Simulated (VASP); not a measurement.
# NaHF2 in VASP: a series of runs

NaHF2 is run at these levels: PBEsol; tasks: single point.

Everything below comes from runs of VASP 6.6.1. Logs are shortened: lines on timing, memory, paths and dates and some standing lists are left out, and cuts for length are marked.

## 1. The cell of the first run

Symmetry: R-3m, No. 166, trigonal system. Conventional cell: a = 3.478 Å, b = 3.478 Å, c = 13.663 Å, α = 90.00°, β = 90.00°, γ = 120.00°. Within 3.0 Å of Na (site symmetry -3m) lie 6 F at 2.31 Å. Within 1.5 Å of H (site symmetry -3m) lie 2 F at 1.14 Å. Within 1.5 Å of F (site symmetry 3m) lie 1 H at 1.14 Å.

## 2. Single point, PBEsol (z stretched by -0.5 %, x and y held)

Input file INCAR:

```
SYSTEM = NaHF2
ALGO = Normal
EDIFF = 1E-6
ENCUT = 520
GGA = PS
ISIF = 2
ISMEAR = 0
LASPH = .True.
LCHARG = .False.
LREAL = .False.
LWAVE = .False.
NBANDS = 19
NELM = 80
PREC = Accurate
SIGMA = 0.01
```

Input file KPOINTS:

```
k-points
0
Gamma
  8 8 8
  0 0 0
```

Input file POSCAR:

```
NaHF2
1.0
    1.7390891650      1.0040635975      4.5544096630
   -1.7390891650      1.0040635975      4.5544096630
    0.0000000000     -2.0081271951      4.5544096630
Na H F
1 1 2
Direct
    0.0000000000      0.0000000000      0.0000000000
    0.5000000000      0.5000000000      0.5000000000
    0.4164741639      0.4164741639      0.4164741639
    0.5835258361      0.5835258361      0.5835258361
```

Potentials or basis: VASP PAW PBE potentials, release 64 (Na_pv, H, F).

Command:

```console
cat potpaw_PBE.64/Na_pv/POTCAR potpaw_PBE.64/H/POTCAR potpaw_PBE.64/F/POTCAR > POTCAR
mpirun -np 1 vasp_std > vasp.out
```

OUTCAR:

```text
SYSTEM = NaHF2
   EDIFF = 1E-6
   ENCUT = 520
   GGA = PS
   ISIF = 2
   ISMEAR = 0
   LASPH = .True.
   LREAL = .False.
   NELM = 80
   PREC = Accurate

 ion  position               nearest neighbor table
   1  0.000  0.000  0.000-   4 2.31   3 2.31   4 2.31   4 2.31   3 2.31   3 2.31
   2  0.500  0.500  0.500-   3 1.14   4 1.14
   3  0.416  0.416  0.416-   2 1.14   1 2.31   1 2.31   1 2.31
   4  0.584  0.584  0.584-   2 1.14   1 2.31   1 2.31   1 2.31

  LATTYP: Found a trigonal (rhomboedric) cell.
 ALAT       =     4.9774714675
 COS(alpha) =     0.7558503332

  Lattice vectors:

 A1 = (   1.7390891650,   1.0040635975,   4.5544096630)
 A2 = (  -1.7390891650,   1.0040635975,   4.5544096630)
 A3 = (   0.0000000000,  -2.0081271951,   4.5544096630)

Analysis of symmetry for initial positions (statically):
=====================================================================
 Subroutine PRICEL returns:
 Original cell was already a primitive cell.

 Routine SETGRP: Setting up the symmetry group for a
 trigonal (rhombohedral) supercell.

 Subroutine GETGRP returns: Found 12 space group operations
 (whereof 12 operations were pure point group operations)
 out of a pool of 12 trial point group operations.

The static configuration has the point symmetry D_3d.

Analysis of symmetry for dynamics (positions and initial velocities):
=====================================================================
 Subroutine PRICEL returns:
 Original cell was already a primitive cell.

 Routine SETGRP: Setting up the symmetry group for a
 trigonal (rhombohedral) supercell.

 Subroutine GETGRP returns: Found 12 space group operations
 (whereof 12 operations were pure point group operations)
 out of a pool of 12 trial point group operations.

The dynamic configuration has the point symmetry D_3d.

 Subroutine INISYM returns: Found 12 space group operations
 (whereof 12 operations are pure point group operations),
 and found     1 'primitive' translations

----------------------------------------------------------------------------------------

                                     Primitive cell

  volume of cell :      47.7163

  direct lattice vectors                    reciprocal lattice vectors
     1.739089165  1.004063598  4.554409663     0.287506823  0.165992141  0.073189142
[... 84 lines left out ...]
   ISPIN  =      1    spin polarized calculation?
   LNONCOLLINEAR =      F non collinear calculations
   LSORBIT =      F    spin-orbit coupling
   LASPH  =      T    aspherical Exc in radial PAW
   ENCUT  =  520.0 eV  38.22 Ry    6.18 a.u.   9.25  9.25  9.25*2*pi/ulx,y,z
   NELM   =     80;   NELMIN=  2; NELMDL= -5     # of ELM steps
   EDIFF  = 0.1E-05   stopping-criterion for ELM
   LREAL  =      F    real-space projection
   EDIFFG = 0.1E-04   stopping-criterion for IOM
   NSW    =      0    number of steps for IOM
   IBRION =     -1    ionic relax: 0-MD 1-quasi-New 2-CG
   NFREE  =      0    steps in history (QN), initial steepest desc. (CG)
   ISIF   =      2    stress and relaxation
   ISYM   =      2    0-nonsym 1-usesym 2-fastsym
   POTIM  = 0.5000    time-step for ionic-motion
   TEBEG  =    0.0;   TEEND  =   0.0 temperature during run
   PSTRESS=    0.0 pullay stress
   NELECT =      22.0000    total number of electrons
   NUPDOWN=      -1.0000    fix difference up-down
   EMIN   =  10.00;   EMAX   =-10.00  energy-range for DOS
   EFERMI =   0.00;   METHOD = LEGACY
   ISMEAR =     0;   SIGMA  =   0.01  broadening in eV -4-tet -1-fermi 0-gaus
   EFERMI_NEDOS =   21; number of points for ismear=-14 and -15
   IALGO  =     38    algorithm
   IMIX   =      4    mixing-type and parameters
     AMIX     =   0.40;   BMIX     =  1.00
     AMIX_MAG =   1.60;   BMIX_MAG =  1.00
  volume/ion in A,a.u.               =      11.93        80.50
  Fermi-wavevector in a.u.,A,eV,Ry     =   1.264718  2.389970 21.762665  1.599511
  Thomas-Fermi vector in A             =   2.398008
   LORBIT       =      0    0 simple, 1 ext, 2 COOP (PROOUT), +10 PAW based schemes
   GGA     = PS    functional components
   LHFCALC =     F    Hartree Fock is set to
   AEXX    =    0.0000 exact exchange contribution
   IVDW    =     0    specifies the selected vdW correction
   LEPSILON=     F    determine dielectric tensor
   LRPA    =     F    only Hartree local field effects (RPA)
 non-spin polarized calculation
 Gauss-broadening in eV      SIGMA  =   0.01
  energy-cutoff  :      520.00
  volume of cell :       47.72
 maximum number of plane-waves:      1301
 NGX is ok and might be reduce to    40
   NGX = 19   NGY = 19   NGZ = 19

 number of electron      22.0000002 magnetization

 Free energy of the ion-electron system (eV)
  ---------------------------------------------------
  ext. energy  EPLUGINS =         0.00000000
  ---------------------------------------------------
  free energy    TOTEN  =       -17.70203549 eV

  energy without entropy =      -17.70203549  energy(sigma->0) =      -17.70203549

 E-fermi :  -3.8678     XC(G=0):  -8.1939

 val. band max:       -3.9358503071   @ k =   0.5000   0.5000   0.5000
 cond. band min:       2.9587215097   @ k =   0.0000   0.0000   0.0000
 fundamental gap:      6.8945718169
 Fermi energy:        -3.8678394930

 k-point     1 :       0.0000    0.0000    0.0000
  band No.  band energies     occupation
      1     -24.3334      2.00000
      2     -23.2338      2.00000
      3     -22.1877      2.00000
      4     -22.1877      2.00000
      5     -21.9872      2.00000
      6      -8.8772      2.00000
[... 505 lines left out ...]
      6      -8.5816      2.00000
[... 11 lines left out ...]
     18      15.3050      0.00000
     19      16.1177      0.00000

 [... further k-points ...]
[... 5 lines left out ...]
  --------------------------------------------------------------------------------------
  -------------------------------------------------------------------------------------
  Total       -0.0241310     -0.0241310      0.2490937      0.0000000     -0.0000000      0.0000000
  in kB       -0.8102510     -0.8102510      8.3638639      0.0000000     -0.0000000      0.0000000
  external PRESSURE =       2.2477873 kB  Pullay stress =       0.0000000 kB

 VOLUME and BASIS-vectors are now :
 -----------------------------------------------------------------------------
  energy-cutoff  :      520.00
  volume of cell :       47.72
      direct lattice vectors                 reciprocal lattice vectors
     1.739089165  1.004063598  4.554409663     0.287506823  0.165992141  0.073189142
    -1.739089165  1.004063598  4.554409663    -0.287506823  0.165992141  0.073189142
     0.000000000 -2.008127195  4.554409663     0.000000000 -0.331984283  0.073189142

 POSITION                                       TOTAL-FORCE (eV/Angst)
 -----------------------------------------------------------------------------------
      0.00000      0.00000      0.00000         0.000000     -0.000000     -0.000000
      0.00000     -0.00000      6.83161         0.000000     -0.000000     -0.000000
      0.00000     -0.00000      5.69038         0.000000      0.000000     -0.056173
      0.00000     -0.00000      7.97285         0.000000     -0.000000      0.056173
 -----------------------------------------------------------------------------------
    total drift:                               -0.000000      0.000000      0.000000

  FREE ENERGIE OF THE ION-ELECTRON SYSTEM (eV)
  ---------------------------------------------------
  free  energy   TOTEN  =       -17.7020354867 eV

  energy  without entropy=      -17.7020354867  energy(sigma->0) =      -17.70203549
```

stdout:

```text
POSCAR found type information on POSCAR NaH F
 POSCAR found :  3 types and       4 ions
 scaLAPACK will be used
 -----------------------------------------------------------------------------
|                                                                             |
|                                                                             |
|     You enforced a specific xc type in the INCAR file but a different       |
|     I HOPE YOU KNOW WHAT YOU ARE DOING!                                     |
|                                                                             |
 -----------------------------------------------------------------------------

 LDA part: xc-table for (Slater+PW92), standard interpolation
 POSCAR, INCAR and KPOINTS ok, starting setup
 FFT: planning ... GRIDC
 FFT: planning ... GRID_SOFT
 FFT: planning ... GRID
 WAVECAR not read
 entering main loop
```

Run time: 53 s. Hardware: 1 thread of Intel Xeon 6975P-C (Granite Rapids), shared host; peak memory 0.24 GiB.

Results:

```
Free energy            : -17.7020 eV
Pressure               : 0.2 GPa
Largest force          : 0.056 eV/Å
Band gap on the k mesh : 6.89 eV, indirect (least direct gap 7.05 eV)
```

Forces on the atoms (eV/Å):
```
Na   0.000  0.000  0.000
H    0.000  0.000  0.000
F    0.000  0.000 -0.056
F    0.000  0.000  0.056
```

Caveat: the cell differs from its parent crystal (z stretched by -0.5 %, x and y held); the PAW data sets were made with another functional, which shifts forces and pressure a little.

## 3. Single point, PBEsol (z stretched by +0.5 %, x and y held)

Input file INCAR:

```
PREC     = Accurate       # precision mode
ENCUT    = 520            # plane-wave cutoff, eV
EDIFF    = 1E-7           # SCF threshold, eV
ISMEAR   = 0              # smearing method
SIGMA    = 0.01           # smearing width, eV
LREAL    = False          # projectors in reciprocal space
LASPH    = True           # aspherical terms in the spheres
NELM     = 100            # most SCF steps
ALGO     = Normal         # electronic algorithm
ISIF     = 2              # what is computed and relaxed
LWAVE    = False          # write WAVECAR
LCHARG   = False          # write CHGCAR
GGA      = PS             # functional
NBANDS   = 19             # bands
```

Input file KPOINTS:

```
Automatic mesh
0
Gamma
  8 8 8
```

Input file POSCAR:

```
NaHF2
1.0
    1.7390891650      1.0040635975      4.6001826244
   -1.7390891650      1.0040635975      4.6001826244
    0.0000000000     -2.0081271951      4.6001826244
Na H F
1 1 2
Direct
    0.0000000000      0.0000000000      0.0000000000
    0.5000000000      0.5000000000      0.5000000000
    0.4171553796      0.4171553796      0.4171553796
    0.5828446204      0.5828446204      0.5828446204
```

Potentials or basis: VASP PAW PBE potentials, release 64 (Na_pv, H, F).

Command:

```console
cat potpaw_PBE.64/Na_pv/POTCAR potpaw_PBE.64/H/POTCAR potpaw_PBE.64/F/POTCAR > POTCAR
mpirun -np 1 vasp_std > vasp.out
```

It took 53 s on 1 thread of Intel Xeon 6975P-C (Granite Rapids), shared host; peak memory 0.25 GiB.

Results (log left out):

```
Free energy            : -17.7031 eV
Pressure               : -0.3 GPa
Largest force          : 0.057 eV/Å
Band gap on the k mesh : 6.86 eV, indirect (least direct gap 7.04 eV)
```

Forces on the atoms (eV/Å):
```
Na   0.000  0.000  0.000
H    0.000  0.000  0.000
F    0.000  0.000 -0.057
F    0.000  0.000  0.057
```

Stress tensor (GPa, compression positive):
```
-0.37  0.00  0.00
 0.00 -0.37  0.00
 0.00  0.00 -0.14
```

Levels at points of the mesh, in eV from the valence-band top:
```
           k point  band 8  band 9  band 10  band 11  band 12  band 13  band 14  band 15
(0.00, 0.00, 0.00)   -0.50   -0.23    -0.23    -0.18     6.86    13.15    14.35    17.34
(0.50, 0.00, 0.00)   -0.66   -0.51    -0.37    -0.32    11.00    11.76    15.12    15.45
(0.50, 0.50, 0.00)   -0.84   -0.81    -0.54    -0.12    11.92    12.07    13.57    13.70
(0.50, 0.50, 0.50)   -0.71   -0.71     0.00     0.00     8.63     9.73    16.14    19.15
```

Caveat: the cell differs from its parent crystal (z stretched by +0.5 %, x and y held); the PAW data sets were made with another functional, which shifts forces and pressure a little. A k mesh can miss the band edges.

## 4. Single point, PBEsol

This run uses another cell than the first one, of 12.17 Å³/atom, 1.020 times its volume.

Input file INCAR:

```
SYSTEM = NaHF2
PREC     = Accurate       ! precision mode
ENCUT    = 520            ! plane-wave cutoff, eV
EDIFF    = 1E-7           ! SCF threshold, eV
ISMEAR   = 0              ! smearing method
SIGMA    = 0.01           ! smearing width, eV
LREAL    = .False.        ! projectors in reciprocal space
LASPH    = .True.         ! aspherical terms in the spheres
NELM     = 80             ! most SCF steps
ALGO     = Normal         ! electronic algorithm
ISIF     = 2              ! what is computed and relaxed
LWAVE    = .False.        ! write WAVECAR
LCHARG   = .False.        ! write CHGCAR
GGA      = PS             ! functional
NBANDS   = 19             ! bands
```

Input file KPOINTS:

```
Automatic mesh
0
Gamma
  8 8 8
  0 0 0
```

Input file POSCAR:

```
NaHF2
1.0
    1.7477846108      1.0090839155      4.6001826244
   -1.7477846108      1.0090839155      4.6001826244
    0.0000000000     -2.0181678311      4.6001826244
Na H F
1 1 2
Direct
    0.0000000000      0.0000000000      0.0000000000
    0.5000000000      0.5000000000      0.5000000000
    0.4171081804      0.4171081804      0.4171081804
    0.5828918196      0.5828918196      0.5828918196
```

Potentials or basis: VASP PAW PBE potentials, release 64 (Na_pv, H, F).

Command:

```console
cat potpaw_PBE.64/Na_pv/POTCAR potpaw_PBE.64/H/POTCAR potpaw_PBE.64/F/POTCAR > POTCAR
mpirun -np 1 vasp_std > vasp.out
```

OUTCAR:

```text
SYSTEM = NaHF2
   PREC = Accurate
   ENCUT = 520
   EDIFF = 1E-7
   ISMEAR = 0
   LREAL = .False.
   LASPH = .True.
   NELM = 80
   ISIF = 2
   GGA = PS

 ion  position               nearest neighbor table
   1  0.000  0.000  0.000-   4 2.33   3 2.33   4 2.33   4 2.33   3 2.33   3 2.33
   2  0.500  0.500  0.500-   3 1.14   4 1.14
   3  0.417  0.417  0.417-   2 1.14   1 2.33   1 2.33   1 2.33
   4  0.583  0.583  0.583-   2 1.14   1 2.33   1 2.33   1 2.33

  LATTYP: Found a trigonal (rhomboedric) cell.
 ALAT       =     5.0234133388
[... 720 lines left out ...]
     19      15.8112      0.00000

 [... further k-points ...]
[... 5 lines left out ...]
  --------------------------------------------------------------------------------------
  -------------------------------------------------------------------------------------
  Total       -0.2017623     -0.2017623     -0.1189868      0.0000000      0.0000000     -0.0000000
  in kB       -6.6406271     -6.6406271     -3.9162280      0.0000000      0.0000000     -0.0000000
  external PRESSURE =      -5.7324941 kB  Pullay stress =       0.0000000 kB

 VOLUME and BASIS-vectors are now :
 -----------------------------------------------------------------------------
  energy-cutoff  :      520.00
  volume of cell :       48.68
      direct lattice vectors                 reciprocal lattice vectors
     1.747784611  1.009083915  4.600182624     0.286076440  0.165166310  0.072460891
    -1.747784611  1.009083915  4.600182624    -0.286076440  0.165166310  0.072460891
     0.000000000 -2.018167831  4.600182624     0.000000000 -0.330332620  0.072460891

 POSITION                                       TOTAL-FORCE (eV/Angst)
 -----------------------------------------------------------------------------------
      0.00000      0.00000      0.00000         0.000000     -0.000000      0.000000
      0.00000     -0.00000      6.90027         0.000000     -0.000000      0.000000
      0.00000     -0.00000      5.75632         0.000000      0.000000     -0.057301
      0.00000     -0.00000      8.04423         0.000000     -0.000000      0.057301
 -----------------------------------------------------------------------------------
    total drift:                                0.000000      0.000000      0.000000

  FREE ENERGIE OF THE ION-ELECTRON SYSTEM (eV)
  ---------------------------------------------------
  free  energy   TOTEN  =       -17.7025526948 eV

  energy  without entropy=      -17.7025526948  energy(sigma->0) =      -17.70255269
```

Run time: 57 s. Hardware: 1 thread of Intel Xeon 6975P-C (Granite Rapids), shared host; peak memory 0.24 GiB.

What came out:

| Item | Value |
| --- | --- |
| Free energy | -17.7026 eV |
| Pressure | -0.6 GPa |
| Largest force | 0.057 eV/Å |
| Band gap on the k mesh | 6.83 eV, indirect (least direct gap 7.01 eV) |

Forces on the atoms (eV/Å):
```
Na   0.000  0.000  0.000
H    0.000  0.000  0.000
F    0.000  0.000 -0.057
F    0.000  0.000  0.057
```

Stress tensor (GPa, compression positive):
```
-0.66  0.00  0.00
 0.00 -0.66  0.00
 0.00  0.00 -0.39
```

Caveat: the PAW data sets were made with another functional, which shifts forces and pressure a little.

## 5. Single point, PBEsol

This run uses another cell than the first one, of 11.99 Å³/atom, 1.005 times its volume.

Input file INCAR:

```
SYSTEM = NaHF2
PREC = Accurate
ENCUT = 520
EDIFF = 1E-6
ISMEAR = -1
SIGMA = 0.1
LREAL = .False.
LASPH = .True.
NELM = 60
ALGO = Normal
ISIF = 2
LWAVE = .False.
LCHARG = .False.
GGA = PS
NBANDS = 19
```

Input file KPOINTS:

```
Automatic mesh
0
Gamma
  12 12 12
  0 0 0
```

Input file POSCAR:

```
NaHF2
1.0
    1.7390891650      1.0040635975      4.5772961437
   -1.7390891650      1.0040635975      4.5772961437
    0.0000000000     -2.0081271951      4.5772961437
Na H F
1 1 2
Direct
    0.0000000000      0.0000000000      0.0000000000
    0.5000000000      0.5000000000      0.5000000000
    0.4168324837      0.4168324837      0.4168324837
    0.5831675163      0.5831675163      0.5831675163
```

Command:

```console
cat potpaw_PBE.64/Na_pv/POTCAR potpaw_PBE.64/H/POTCAR potpaw_PBE.64/F/POTCAR > POTCAR
mpirun -np 1 vasp_std > vasp.out
```

Run time: 4.1 min. Hardware: 1 thread of Intel Xeon 6975P-C, shared host; peak memory 0.33 GiB.

It converged, with:

```yaml
Free_energy: -17.7029 eV
Pressure: 0.0 GPa
Largest_force: 0.063 eV/Å
Band_gap_on_the_k_mesh: 6.88 eV, indirect (least direct gap 7.05 eV)
```

Forces on the atoms (eV/Å):
```
Na   0.000  0.000  0.000
H    0.000  0.000  0.000
F    0.000  0.000 -0.063
F    0.000  0.000  0.063
```

Stress tensor (GPa, compression positive):
```
-0.23  0.00  0.00
 0.00 -0.23  0.00
 0.00  0.00  0.39
```

Levels at points of the mesh, in eV from the valence-band top:
| k point | band 7 | band 8 | band 9 | band 10 | band 11 | band 12 | band 13 | band 14 | band 15 | band 16 |
| --- | --- | --- | --- | --- | --- | --- | --- | --- | --- | --- |
| (0.00, 0.00, 0.00) | -0.50 | -0.50 | -0.24 | -0.24 | -0.17 | 6.88 | 13.21 | 14.46 | 17.39 | 19.00 |
| (0.50, 0.00, 0.00) | -1.62 | -0.66 | -0.51 | -0.36 | -0.33 | 11.02 | 11.76 | 15.21 | 15.51 | 15.91 |
| (0.50, 0.50, 0.00) | -1.38 | -0.85 | -0.81 | -0.54 | -0.12 | 11.92 | 12.09 | 13.62 | 13.77 | 16.23 |
| (0.50, 0.50, 0.50) | -1.12 | -0.72 | -0.72 | 0.00 | 0.00 | 8.64 | 9.80 | 16.18 | 19.16 | 19.16 |

Caveat: the PAW data sets were made with another functional, which shifts forces and pressure a little. A k mesh can miss the band edges.

(Continued in part 2 of 2.)
